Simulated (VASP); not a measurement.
**MgTe: single point with LDA**

MgTe, a slab with vacuum:

```
Mg Te
1.0
     4.20360    0.00000    0.00000
     2.10180    3.64043    0.00000
     0.00000    0.00000   13.14834
Mg Te
2 2
Cartesian
  0.0000 0.0000 4.0000
  4.2036 2.4270 7.4322
  2.1018 1.2135 5.7161
  0.0000 0.0000 9.1483
```

| Quantity | Value |
| --- | --- |
| Program | VASP 6.6.1 |
| Task | single point |
| Functional | LDA |
| Potentials or basis | VASP PAW LDA potentials, release 64 (Mg, Te) |
| Cutoff | 520 eV |
| k mesh | 4 × 4 × 1 |
| Occupations | fermi-dirac, width 0.1 eV |
| Spin | no spin polarisation |
| Dipole correction | yes |
| Further INCAR settings | ALGO = Normal; EDIFF = 1e-06; NBANDS = 16; NELMDL = -8 |

- Largest force: 0.999 eV/Å
- Band gap on the k mesh: zero (band 8 reaches 0.78 eV, above the bottom of band 9 at 0.38 eV)

Forces in eV/Å, atoms in the order of the input:
```
Mg   0.000  0.000  0.861
Mg   0.000  0.000  0.853
Te   0.000  0.000 -0.999
Te   0.000  0.000 -0.715
```

Levels at points of the mesh, in eV from the Fermi level:
| k point | band 4 | band 5 | band 6 | band 7 | band 8 | band 9 | band 10 | band 11 | band 12 | band 13 |
| --- | --- | --- | --- | --- | --- | --- | --- | --- | --- | --- |
| (0.00, 0.00, 0.00) | -1.92 | -1.09 | -1.09 | -0.17 | 0.40 | 0.40 | 2.32 | 3.76 | 4.00 | 4.41 |
| (0.50, 0.00, 0.00) | -3.58 | -2.46 | -2.11 | -1.07 | -0.38 | 0.00 | 1.65 | 2.09 | 3.61 | 4.38 |

Wall time 17 s on 1 thread of AMD EPYC 9R14 (Zen 4), with other jobs on the host, peak memory 0.2 GiB.

Caveat: the k points lie up to 0.43 Å⁻¹ apart; spin-orbit coupling is left out, which moves the levels of the heavy elements.
